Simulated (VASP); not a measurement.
A run of VASP 6.6.1 is set up as follows.

Contents of POSCAR:

```
Sn8O16F
1.0
    4.8274600300      4.8274600300      0.0000000000
   -4.8274600300      4.8274600300      0.0000000000
    0.0000000000      0.0000000000      6.4759066800
Sn O F
8 16 1
Direct
    0.0099353800      0.5039580400      0.2443729600
    0.4894065300     -0.0042045400      0.2447331600
   -0.0070208000     -0.0020962700     -0.0075240000
    0.5061658800      0.5014766800     -0.0075162300
    0.0028451500      0.5041640400      0.7444846300
    0.4963768700     -0.0043723700      0.7446344300
   -0.0069067900     -0.0016987600      0.4966394900
    0.5062852800      0.5018422400      0.4966238000
    0.0004976000      0.8109815500      0.2447994300
    0.5544538500      0.3058513800      0.2447384800
   -0.0557155600      0.1938741000      0.2443648200
    0.4990177700      0.6888173000      0.2443226000
    0.3010989700     -0.0192957300     -0.0111966800
    0.8134170000      0.5084815200     -0.0051874500
    0.1981218200      0.5196584700     -0.0115753600
    0.6860560900     -0.0062560300     -0.0050688600
   -0.0124272900      0.8095281300      0.7444280700
    0.4999330700      0.3039576600      0.7447472300
   -0.0005537000      0.1958126500      0.7444064800
    0.5116151800      0.6902445400      0.7446877400
    0.3011560300     -0.0196962400      0.5006487000
    0.8132264200      0.5060030000      0.4941588800
    0.1981988400      0.5191346700      0.5003469500
    0.6858656200     -0.0086892400      0.4943410200
    0.2492007200      0.2499329100      0.2444598400
```

INCAR.step1

```
PREC = Accurate
ENCUT = 520
EDIFF = 1E-5
ISMEAR = -1
SIGMA = 0.01
LREAL = Auto
LASPH = T
NELM = 200
ALGO = Normal
ISIF = 2
LWAVE = T
LCHARG = F
ISPIN = 2
MAGMOM = 0 0 0 0 0 0 0 0 0 0.37 0.38 0 -0.01 0 0 0 0 0 0 0 0 0 -0.01 0 0.41
LORBIT = 11
NUPDOWN = 1.0
NBANDS = 130
GGA = PE
GGA_COMPAT = F
ISYM = -1
```

File INCAR.step2:

```
PREC = Accurate
ENCUT = 520
EDIFF = 1E-6
ISMEAR = -1
SIGMA = 0.01
LREAL = Auto
LASPH = T
NELM = 200
ALGO = Normal
ISIF = 2
LWAVE = F
LCHARG = F
ISPIN = 2
MAGMOM = 0 0 0 0 0 0 0 0 0 0.37 0.38 0 -0.01 0 0 0 0 0 0 0 0 0 -0.01 0 0.41
LORBIT = 11
NUPDOWN = 1.0
GGA = PE
LHFCALC = T
HFSCREEN = 0.2079
PRECFOCK = Fast
NBANDS = 130
ISTART = 1
GGA_COMPAT = F
ISYM = -1
```

File KPOINTS:

```
explicit points
1
Reciprocal
  0.25000000   0.25000000   0.25000000 1
```

Potentials or basis: VASP PAW PBE potentials, release 64 (Sn_d, O, F).

Launch:

```console
$ cat potpaw_PBE.64/Sn_d/POTCAR potpaw_PBE.64/O/POTCAR potpaw_PBE.64/F/POTCAR > POTCAR
$ cp INCAR.step1 INCAR
$ mpirun -np 1 vasp_std > vasp.out
$ cp INCAR.step2 INCAR
$ mpirun -np 1 vasp_std > vasp.out
```

Problem. Estimate the largest force.

Solution. 0.411 eV/Å.

Problem. What does it give for the pressure?

Solution. -6.7 GPa.

Stress tensor (GPa, compression positive):
```
-6.50 -1.89 -0.03
-1.89 -5.63 -0.52
-0.03 -0.52 -7.92
```

Caveat: the PAW data sets were made with another functional, which shifts forces and pressure a little; the total moment is fixed, so each spin has its own Fermi level and the state may be an excited one.

Time and hardware: the HSE06 single point behind this (25 atoms in its input) needed 12 min of wall time on one MPI rank of Intel Xeon Platinum 8488C (Sapphire Rapids). The host was shared with other jobs, which can slow a run.
